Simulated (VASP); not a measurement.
# Nb (C2/c) in VASP: single point with PBE

Aim: the single point of Nb with PBE.

Program: VASP 6.6.1. These are calculated values, not measurements. Logs are shortened: lines on timing, memory, paths and dates and some standing lists are left out, and cuts for length are marked.

## Step 1: The cell of the first run

The typed cell holds 2 atoms: a = 3.118 Å, b = 3.118 Å, c = 5.266 Å, α = 97.00°, β = 97.00°, γ = 126.01°.

## Step 2: Single point, PBE, collinear spin (19.94 Å³/atom)

The input, INCAR:

```
SYSTEM = Nb
ALGO     = Normal         ! electronic algorithm
EDIFF    = 1E-6           ! SCF threshold, eV
ENCUT    = 520            ! plane-wave cutoff, eV
GGA      = PE             ! functional
ISIF     = 2              ! what is computed and relaxed
ISMEAR   = -1             ! smearing method
ISPIN    = 2              ! spin polarisation
LASPH    = .TRUE.         ! aspherical terms in the spheres
LCHARG   = .FALSE.        ! write CHGCAR
LMAXMIX  = 4              ! l up to which the mixer works
LORBIT   = 11             ! projections on sites
LREAL    = .FALSE.        ! projectors in reciprocal space
LWAVE    = .FALSE.        ! write WAVECAR
MAGMOM   = 1 1            ! initial moments
NBANDS   = 24             ! bands
NELM     = 150            ! most SCF steps
PREC     = Accurate       ! precision mode
SIGMA    = 0.05           ! smearing width, eV
```

The input, KPOINTS:

```
k-points
0
G
  15 15 7
  0 0 0
```

The input, POSCAR:

```
Nb
1.0
   -1.9642647564      1.9645195995      1.4153264717
    1.9645195995     -1.9642647564      1.4153264717
    3.5864510016      3.5864510016     -1.4148597262
Nb
2
Direct
    0.0003891214      0.9996108786      0.0000000000
    0.7496108786      0.2503891214      0.5000000000
```

Potentials or basis: VASP PAW PBE potentials, release 64 (Nb_sv).

Launch:

```
$ cat potpaw_PBE.64/Nb_sv/POTCAR > POTCAR
$ mpirun -np 1 vasp_std > vasp.out
```

OUTCAR:

```text
SYSTEM = Nb
   EDIFF = 1E-6
   ENCUT = 520
   GGA = PE
   ISIF = 2
   ISMEAR = -1
   ISPIN = 2
   LASPH = .TRUE.
   LORBIT = 11
   LREAL = .FALSE.
   NELM = 150
   PREC = Accurate

 ion  position               nearest neighbor table
   1  0.000  1.000  0.000-   2 2.98   2 2.98   2 2.98   2 2.98
   2  0.750  0.250  0.500-   1 2.98   1 2.98   1 2.98   1 2.98

  LATTYP: Found a base centered monoclinic cell.
 ALAT       =     2.8306529663
 B/A-ratio  =     1.9628475076
 C/A-ratio  =     1.8602251611
 COS(beta)  =    -0.2685733836

  Lattice vectors:

 A1 = (  -1.9642647564,   1.9645195995,   1.4153264717)
 A2 = (   1.9645195995,  -1.9642647564,   1.4153264717)
 A3 = (   3.5864510016,   3.5864510016,  -1.4148597262)

Analysis of symmetry for initial positions (statically):
=====================================================================
 Subroutine PRICEL returns:
 Original cell was already a primitive cell.

 Routine SETGRP: Setting up the symmetry group for a
 base centered monoclinic supercell.

 Subroutine GETGRP returns: Found  4 space group operations
 (whereof  2 operations were pure point group operations)
 out of a pool of  4 trial point group operations.

The static configuration has the point symmetry C_2 .
 The point group associated with its full space group is C_2h.

Analysis of symmetry for dynamics (positions and initial velocities):
=====================================================================
 Subroutine PRICEL returns:
 Original cell was already a primitive cell.

 Routine SETGRP: Setting up the symmetry group for a
 base centered monoclinic supercell.

 Subroutine GETGRP returns: Found  4 space group operations
 (whereof  2 operations were pure point group operations)
 out of a pool of  4 trial point group operations.

The dynamic configuration has the point symmetry C_2 .
 The point group associated with its full space group is C_2h.

Analysis of structural, dynamic, and magnetic symmetry:
=====================================================================
 Subroutine PRICEL returns:
 Original cell was already a primitive cell.

 Routine SETGRP: Setting up the symmetry group for a
 base centered monoclinic supercell.

 Subroutine GETGRP returns: Found  4 space group operations
 (whereof  2 operations were pure point group operations)
 out of a pool of  4 trial point group operations.

The overall configuration has the point symmetry C_2 .
 The point group associated with its full space group is C_2h.

 Subroutine INISYM returns: Found  4 space group operations
 (whereof  2 operations are pure point group operations),
 and found     1 'primitive' translations

----------------------------------------------------------------------------------------

                                     Primitive cell

  volume of cell :      39.8864

  direct lattice vectors                    reciprocal lattice vectors
    -1.964264756  1.964519599  1.415326472    -0.057584499  0.196947160  0.353262835
     1.964519599 -1.964264756  1.415326472     0.196947160 -0.057584499  0.353262835
     3.586451002  3.586451002 -1.414859726     0.139408636  0.139408636 -0.000025102

  length of vectors
     3.117823329  3.117823329  5.265651870     0.408532482  0.408532482  0.197153585

  position of ions in fractional coordinates (direct lattice)
     0.000389121  0.999610879  1.000000000
     0.749610879  0.250389121  0.500000000

  ion indices of the primitive-cell ions
   primitive index   ion index
                 1           1
                 2           2

----------------------------------------------------------------------------------------

 KPOINTS: k-points

Automatic generation of k-mesh.
 Grid dimensions read from file:
 generate k-points for:   15   15    7

 Generating k-lattice:

  Cartesian coordinates                     Fractional coordinates (reciprocal lattice)
    -0.003838967  0.013129811  0.023550856     0.066666667  0.000000000 -0.000000000
     0.013129811 -0.003838967  0.023550856     0.000000000  0.066666667 -0.000000000
     0.019915519  0.019915519 -0.000003586     0.000000000  0.000000000  0.142857143

  Length of vectors
     0.027235499  0.027235499  0.028164798

  Shift w.r.t. Gamma in fractional coordinates (k-lattice)
     0.000000000  0.000000000  0.000000000

 Subroutine IBZKPT returns following result:
 ===========================================

 Found    424 irreducible k-points:

 Following reciprocal coordinates:
            Coordinates               Weight
  0.000000  0.000000  0.000000      1.000000
  0.066667  0.000000 -0.000000      4.000000
  0.133333  0.000000  0.000000      4.000000
  0.200000 -0.000000 -0.000000      4.000000
  0.266667  0.000000  0.000000      4.000000
  0.333333  0.000000 -0.000000      4.000000
[... 16 lines left out ...]
  0.133333  0.133333 -0.000000      2.000000
  0.200000  0.133333  0.000000      4.000000
 [... further k-points ...]
   k-points           NKPTS =    424   k-points in BZ     NKDIM =    424   number of bands    NBANDS=     24
   number of dos      NEDOS =    301   number of ions     NIONS =      2
   total plane-waves  NPLWV =  23040
   dimension x,y,z NGX =    24 NGY =   24 NGZ =   40
   dimension x,y,z NGXF=    48 NGYF=   48 NGZF=   80
   ions per type =               2
   NGX,Y,Z   is equivalent  to a cutoff of  12.80, 12.80, 12.63 a.u.
   NGXF,Y,Z  is equivalent  to a cutoff of  25.59, 25.59, 25.26 a.u.
 SYSTEM =  Nb
   PREC   = accura    normal or accurate (medium, high low for compatibility)
   ISTART =      0    job   : 0-new  1-cont  2-samecut
   ICHARG =      2    charge: 1-file 2-atom 10-const
   ISPIN  =      2    spin polarized calculation?
   LNONCOLLINEAR =      F non collinear calculations
   LSORBIT =      F    spin-orbit coupling
   LASPH  =      T    aspherical Exc in radial PAW
   ENCUT  =  520.0 eV  38.22 Ry    6.18 a.u.   5.80  5.80  9.79*2*pi/ulx,y,z
   NELM   =    150;   NELMIN=  2; NELMDL= -5     # of ELM steps
   EDIFF  = 0.1E-05   stopping-criterion for ELM
   LREAL  =      F    real-space projection
   EDIFFG = 0.1E-04   stopping-criterion for IOM
   NSW    =      0    number of steps for IOM
   IBRION =     -1    ionic relax: 0-MD 1-quasi-New 2-CG
   NFREE  =      0    steps in history (QN), initial steepest desc. (CG)
   ISIF   =      2    stress and relaxation
   ISYM   =      2    0-nonsym 1-usesym 2-fastsym
   POTIM  = 0.5000    time-step for ionic-motion
   TEBEG  =    0.0;   TEEND  =   0.0 temperature during run
   PSTRESS=    0.0 pullay stress
   NELECT =      26.0000    total number of electrons
   NUPDOWN=      -1.0000    fix difference up-down
   EMIN   =  10.00;   EMAX   =-10.00  energy-range for DOS
   EFERMI =   0.00;   METHOD = LEGACY
   ISMEAR =    -1;   SIGMA  =   0.05  broadening in eV -4-tet -1-fermi 0-gaus
   EFERMI_NEDOS =   21; number of points for ismear=-14 and -15
   IALGO  =     38    algorithm
   IMIX   =      4    mixing-type and parameters
     AMIX     =   0.40;   BMIX     =  1.00
     AMIX_MAG =   1.60;   BMIX_MAG =  1.00
  volume/ion in A,a.u.               =      19.94       134.58
  Fermi-wavevector in a.u.,A,eV,Ry     =   1.419464  2.682397 27.414061  2.014877
  Thomas-Fermi vector in A             =   2.540481
   LORBIT       =     11    0 simple, 1 ext, 2 COOP (PROOUT), +10 PAW based schemes
   GGA     = PE    functional components
   LHFCALC =     F    Hartree Fock is set to
   AEXX    =    0.0000 exact exchange contribution
   IVDW    =     0    specifies the selected vdW correction
   LEPSILON=     F    determine dielectric tensor
   LRPA    =     F    only Hartree local field effects (RPA)
 spin polarized calculation
  energy-cutoff  :      520.00
  volume of cell :       39.89
 maximum number of plane-waves:      1094
   NGX = 11   NGY = 11   NGZ = 19

 number of electron      25.9999999 magnetization      -0.0014661

 number of electron      25.9999999 magnetization       0.0002867

 Free energy of the ion-electron system (eV)
  ---------------------------------------------------
  ext. energy  EPLUGINS =         0.00000000
  ---------------------------------------------------
  free energy    TOTEN  =       -20.03972172 eV

  energy without entropy =      -20.01915770  energy(sigma->0) =      -20.02943971

 E-fermi :   9.9810     XC(G=0): -11.9720

 val. band max:        9.9786222165   @ k =  -0.3333  -0.3333   0.4286
 cond. band min:       9.9815278759   @ k =   0.4000   0.4000   0.4286
 fundamental gap:      0.0029056594
 Fermi energy:         9.9809902949

 spin component 1

 k-point     1 :       0.0000    0.0000    0.0000
  band No.  band energies     occupation
      1     -44.7122      1.00000
      2     -44.5709      1.00000
      3     -21.2028      1.00000
      4     -20.4248      1.00000
      5     -20.2421      1.00000
      6     -20.2421      1.00000
[... 16 lines left out ...]
     23      22.9263      0.00000
     24      24.1545      0.00000
[... 598 lines left out ...]
      2     -44.4889      1.00000
      3     -20.9754      1.00000
      4     -20.8539      1.00000
      5     -20.7784      1.00000
      6     -20.5024      1.00000
[... 16 lines left out ...]
     23      23.5089      0.00000
     24      25.0394      0.00000

 [... further k-points ...]

 spin component 2

 k-point     1 :       0.0000    0.0000    0.0000
  band No.  band energies     occupation
      1     -44.7121      1.00000
      2     -44.5709      1.00000
      3     -21.2027      1.00000
      4     -20.4247      1.00000
      5     -20.2421      1.00000
      6     -20.2420      1.00000
[... 16 lines left out ...]
     23      22.9265      0.00000
     24      24.1546      0.00000
[... 598 lines left out ...]
      2     -44.4888      1.00000
      3     -20.9753      1.00000
      4     -20.8538      1.00000
      5     -20.7783      1.00000
      6     -20.5023      1.00000
[... 16 lines left out ...]
     23      23.5090      0.00000
     24      25.0395      0.00000

 [... further k-points ...]
[... 5 lines left out ...]
  --------------------------------------------------------------------------------------
  -------------------------------------------------------------------------------------
  Total       -2.7855957     -2.7855957     -2.8456606      0.1032081      0.0131260      0.0131260
  in kB     -111.8931549   -111.8931549   -114.3058724      4.1457139      0.5272520      0.5272528
  external PRESSURE =    -112.6973941 kB  Pullay stress =       0.0000000 kB

 VOLUME and BASIS-vectors are now :
 -----------------------------------------------------------------------------
  energy-cutoff  :      520.00
  volume of cell :       39.89
      direct lattice vectors                 reciprocal lattice vectors
    -1.964264756  1.964519599  1.415326472    -0.057584499  0.196947160  0.353262835
     1.964519599 -1.964264756  1.415326472     0.196947160 -0.057584499  0.353262835
     3.586451002  3.586451002 -1.414859726     0.139408636  0.139408636 -0.000025102

 POSITION                                       TOTAL-FORCE (eV/Angst)
 -----------------------------------------------------------------------------------
      1.96299     -1.96274      1.41533         0.013899     -0.013899      0.000000
      0.81269      2.77402      0.70790        -0.013899      0.013899     -0.000000
 -----------------------------------------------------------------------------------
    total drift:                               -0.000000      0.000000     -0.000000

  FREE ENERGIE OF THE ION-ELECTRON SYSTEM (eV)
  ---------------------------------------------------
  free  energy   TOTEN  =       -20.0397217165 eV

  energy  without entropy=      -20.0191576991  energy(sigma->0) =      -20.02943971

 total charge

# of ion       s       p       d       tot
------------------------------------------
    1        2.209   5.988   2.403  10.600
    2        2.209   5.988   2.403  10.600
--------------------------------------------------
tot          4.419  11.976   4.806  21.201

 magnetization (x)

# of ion       s       p       d       tot
------------------------------------------
    1        0.000   0.000   0.000   0.000
    2        0.000   0.000   0.000   0.000
--------------------------------------------------
tot          0.000   0.000   0.000   0.000
```

Run time: 18 min. Hardware: 1 thread of Oxide Virtual Turin-like, shared host; peak memory 0.56 GiB.

Results:

```
Free energy                                           : -20.0397 eV
Pressure                                              : -11.3 GPa
Largest force                                         : 0.020 eV/Å
Band gap on the k mesh                                : zero (filled and empty bands overlap)
Net moment                                            : 0.00 μB per cell
Valence electrons inside the program's atomic spheres : Nb 10.60
```

Forces on the atoms (eV/Å):
```
Nb   0.014 -0.014  0.000
Nb  -0.014  0.014  0.000
```

Stress tensor (GPa, compression positive):
```
-11.19   0.41   0.05
  0.41 -11.19   0.05
  0.05   0.05 -11.43
```

Caveat: the cell stands under tension.
